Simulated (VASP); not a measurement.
# Ir (Fm-3m) in VASP: elastic constants with LDA+U

Aim: the elastic constants of Ir with LDA+U.

Everything below comes from runs of VASP 6.6.1. Logs are shortened: lines on timing, memory, paths and dates and some standing lists are left out, and cuts for length are marked.

### 1 The cell of the first run

Symmetry: Fm-3m, No. 225, cubic system. Conventional cell: a = 3.831 Å, b = 3.831 Å, c = 3.831 Å, α = 90.00°, β = 90.00°, γ = 90.00°. Within 3.6 Å of Ir (site symmetry m-3m) lie 12 Ir at 2.71 Å.

### 2 Elastic constants, LDA+U

INCAR reads:

```
SYSTEM = Ir
PREC = Accurate ; ENCUT = 500
EDIFF = 1E-8 ; ISMEAR = 1
SIGMA = 0.15 ; LREAL = .False.
LASPH = .True. ; NELM = 200
ALGO = Normal ; ISIF = 3
LWAVE = .False. ; LCHARG = .False.
LMAXMIX = 4 ; LDAU = .True.
LDAUTYPE = 2 ; LDAUL = 2
LDAUU = 2 ; LDAUJ = 0
LDAUPRINT = 1 ; NBANDS = 10
IBRION = 6 ; NFREE = 2
POTIM = 0.015 ; NSW = 1
GGA_COMPAT = .False.
```

KPOINTS reads:

```
regular mesh
0
Gamma
  9 9 9
  0 0 0
```

POSCAR reads:

```
Ir
1.0
    0.0000000000      1.9156000000      1.9156000000
    1.9156000000      0.0000000000      1.9156000000
    1.9156000000      1.9156000000      0.0000000000
Ir
1
Direct
    0.0000000000      0.0000000000      0.0000000000
```

Potentials or basis: VASP PAW LDA potentials, release 64 (Ir).

Launch:

```console
$ cat potpaw_LDA.64/Ir/POTCAR > POTCAR
$ mpirun -np 1 vasp_std > vasp.out
```

OUTCAR:

```text
SYSTEM = Ir
   PREC = Accurate
   ENCUT = 500
   EDIFF = 1E-8
   ISMEAR = 1
   LREAL = .False.
   LASPH = .True.
   NELM = 200
   ISIF = 3
   IBRION = 6
   NFREE = 2
   POTIM = 0.015
   NSW = 1

 ion  position               nearest neighbor table
   1  0.000  0.000  0.000-

  LATTYP: Found a face centered cubic cell.
 ALAT       =     3.8312000000

  Lattice vectors:

 A1 = (   0.0000000000,   1.9156000000,   1.9156000000)
 A2 = (   1.9156000000,   0.0000000000,   1.9156000000)
 A3 = (   1.9156000000,   1.9156000000,   0.0000000000)

Analysis of symmetry for initial positions (statically):
=====================================================================
 Subroutine PRICEL returns:
 Original cell was already a primitive cell.

 Routine SETGRP: Setting up the symmetry group for a
 face centered cubic supercell.

 Subroutine GETGRP returns: Found 48 space group operations
 (whereof 48 operations were pure point group operations)
 out of a pool of 48 trial point group operations.

The static configuration has the point symmetry O_h .

Analysis of symmetry for dynamics (positions and initial velocities):
=====================================================================
 Subroutine PRICEL returns:
 Original cell was already a primitive cell.

 Routine SETGRP: Setting up the symmetry group for a
 face centered cubic supercell.

 Subroutine GETGRP returns: Found 48 space group operations
 (whereof 48 operations were pure point group operations)
 out of a pool of 48 trial point group operations.

The dynamic configuration has the point symmetry O_h .

 Subroutine INISYM returns: Found 48 space group operations
 (whereof 48 operations are pure point group operations),
 and found     1 'primitive' translations

----------------------------------------------------------------------------------------

                                     Primitive cell

  volume of cell :      14.0587

[... 666 lines left out ...]
  o =  0.7639  v =  0.0000  0.0000 -0.9011 -0.0000  0.4336  0.0000  0.0000  0.0000  0.0000  0.0000      0.0000  0.0000  0.0000  0.0000  0.0000  0.0000  0.0000  0.0000  0.0000  0.0000

--------------------------------------- Ionic step       15  -------------------------------------------

 number of electron       9.0000000 magnetization

 Free energy of the ion-electron system (eV)
  ---------------------------------------------------
  ext. energy  EPLUGINS =         0.00000000
  ---------------------------------------------------
  free energy    TOTEN  =        -8.31317486 eV

  energy without entropy =       -8.31410322  energy(sigma->0) =       -8.31348431

 E-fermi :   9.8964     XC(G=0): -14.1664

 val. band max:        9.7511403459   @ k =   0.3333   0.0000   0.0000
 cond. band min:       9.9127405227   @ k =  -0.4444   0.4444   0.1111
 fundamental gap:      0.1616001767
 Fermi energy:         9.8963895623

 k-point     1 :       0.0000    0.0000    0.0000
  band No.  band energies     occupation
      1      -0.7596      2.00000
      2       6.0863      2.00000
      3       6.0863      2.00000
      4       6.0863      2.00000
      5       8.6938      2.00000
      6       8.6938      2.00000
      7      24.7620      0.00000
      8      30.3224      0.00000
      9      30.3224      0.00000
     10      30.3224      0.00000
[... 327 lines left out ...]
  FREE ENERGIE OF THE ION-ELECTRON SYSTEM (eV)
  ---------------------------------------------------
  free  energy   TOTEN  =        -8.3131748580 eV

  energy  without entropy=       -8.3141032200  energy(sigma->0) =       -8.31348431

 INTERNAL STRAIN TENSORS FROM STRAINED CELLS
 ============================================

 INTERNAL STRAIN TENSOR FOR ION    1 for displacements in x,y,z  (eV/Angst):
          X           Y           Z          XY          YZ          ZX
  --------------------------------------------------------------------------------
  x     0.00000    -0.00000    -0.00000     0.00000     0.00000     0.00000
  y     0.00000    -0.00000    -0.00000    -0.00000     0.00000     0.00000
  z     0.00000     0.00000     0.00000    -0.00000    -0.00000     0.00000

 INTERNAL STRAIN TENSORS FROM DISPLACED ATOMS
 ============================================

 INTERNAL STRAIN TENSOR FOR ION    1 for displacements in x,y,z  (eV/Angst):
          X           Y           Z          XY          YZ          ZX
  --------------------------------------------------------------------------------
  x     0.00000     0.00000     0.00000     0.00000     0.00000     0.00000
  y     0.00000     0.00000     0.00000     0.00000     0.00000     0.00000
  z     0.00000     0.00000     0.00000     0.00000     0.00000     0.00000

 Eigenvectors and eigenvalues of the dynamical matrix
 ----------------------------------------------------

   1 f  =    0.000000 THz     0.000000 2PiTHz    0.000000 cm-1     0.000000 meV
             X         Y         Z           dx          dy          dz
      0.000000  0.000000  0.000000     0.196116   -0.980581    0.000000

   2 f  =    0.000000 THz     0.000000 2PiTHz    0.000000 cm-1     0.000000 meV
             X         Y         Z           dx          dy          dz
      0.000000  0.000000  0.000000    -0.980581   -0.196116    0.000000

   3 f  =    0.000000 THz     0.000000 2PiTHz    0.000000 cm-1     0.000000 meV
             X         Y         Z           dx          dy          dz
      0.000000  0.000000  0.000000     0.000000    0.000000    1.000000

--------------------------------------------------------------------------------------------------------

 ELASTIC MODULI CONTR FROM IONIC RELAXATION (kBar)
 Direction    XX          YY          ZZ          XY          YZ          ZX
 --------------------------------------------------------------------------------
 XX           0.0000      0.0000      0.0000      0.0000      0.0000      0.0000
 YY           0.0000      0.0000      0.0000      0.0000      0.0000      0.0000
 ZZ           0.0000      0.0000      0.0000      0.0000      0.0000      0.0000
 XY           0.0000      0.0000      0.0000      0.0000      0.0000      0.0000
 YZ           0.0000      0.0000      0.0000      0.0000      0.0000      0.0000
 ZX           0.0000      0.0000      0.0000      0.0000      0.0000      0.0000
 --------------------------------------------------------------------------------

 TOTAL ELASTIC MODULI (kBar)
 Direction    XX          YY          ZZ          XY          YZ          ZX
 --------------------------------------------------------------------------------
 XX        6395.2549   2187.2337   2187.2337     -0.0000     -0.0000      0.0000
 YY        2187.2337   6395.2549   2187.2337      0.0000     -0.0000      0.0000
 ZZ        2187.2337   2187.2337   6395.2549     -0.0000      0.0000      0.0000
 XY          -0.0000      0.0000     -0.0000   2906.7176      0.0000      0.0000
 YZ          -0.0000     -0.0000      0.0000      0.0000   2906.7176     -0.0000
 ZX           0.0000      0.0000      0.0000      0.0000     -0.0000   2906.7176
 --------------------------------------------------------------------------------
```

OSZICAR:

```text
N       E                     dE             d eps       ncg     rms          rms(c)
DAV:   1     0.476030819379E+02    0.47603E+02   -0.42262E+03   716   0.786E+02
DAV:   2    -0.799498048829E+01   -0.55598E+02   -0.51781E+02   718   0.185E+02
DAV:   3    -0.889214639528E+01   -0.89717E+00   -0.89612E+00   810   0.316E+01
[... 163 lines left out ...]
DAV:   3    -0.831319108199E+01    0.64394E-03   -0.16236E-03   778   0.310E-01    0.136E-02
DAV:   4    -0.831317499619E+01    0.16086E-04   -0.69870E-05   790   0.628E-02    0.482E-03
DAV:   5    -0.831317487972E+01    0.11646E-06   -0.10703E-06   776   0.112E-02    0.156E-03
DAV:   6    -0.831317485879E+01    0.20939E-07   -0.42671E-08   840   0.225E-03    0.492E-04
DAV:   7    -0.831317485800E+01    0.78774E-09   -0.48987E-09   396   0.879E-04
  15 F= -.83131749E+01 E0= -.83134843E+01  d E =0.928362E-03
```

Wall time 98 s (1 thread of AMD EPYC 9R14 (Zen 4), shared host); peak memory 0.14 GiB.

Results:

- Elastic constants C11, C12, C44: 627, 206, 291 GPa
- Voigt bulk modulus: 346 GPa

Elastic tensor in Voigt notation (GPa, in the Cartesian axes of the cell as first typed):
```
627 206 206   0   0   0
206 627 206   0   0   0
206 206 627   0   0   0
  0   0   0 291   0   0
  0   0   0   0 291   0
  0   0   0   0   0 291
```

Eigenvalues of the final occupation matrices:
```
    site  spin  trace               eigenvalues
site 1 d     1   3.60  0.69 0.69 0.69 0.76 0.76
site 1 d     2   3.60  0.69 0.69 0.69 0.76 0.76
```

Clamped-ion elastic tensor (GPa):
```
627 206 206   0   0   0
206 627 206   0   0   0
206 206 627   0   0   0
  0   0   0 291   0   0
  0   0   0   0 291   0
  0   0   0   0   0 291
```

On the elastic constants: the cell is under a tension of 12.6 GPa (a pressure of −12.6 GPa), the mean of the first three numbers on OUTCAR's first "in kB" line. With IBRION = 6, VASP's tables follow a convention in which the nine constants of the upper-left block (C11, C12, …, C33) lack the cell's pressure, while stability, moduli and sound speeds follow from the slopes of stress against strain, which include it. So 12.6 GPa was taken from those nine, and the others, such as C44, are unchanged. That makes C11 627 GPa in place of 640, and the Voigt bulk modulus 346 GPa in place of 359. The table in the OUTCAR excerpt is as VASP printed it.

Caveat: the cell is under stress, which shifts elastic constants; spin-orbit coupling is left out, which moves the levels of the heavy elements; the U is typed as a test and isn't derived for this compound.
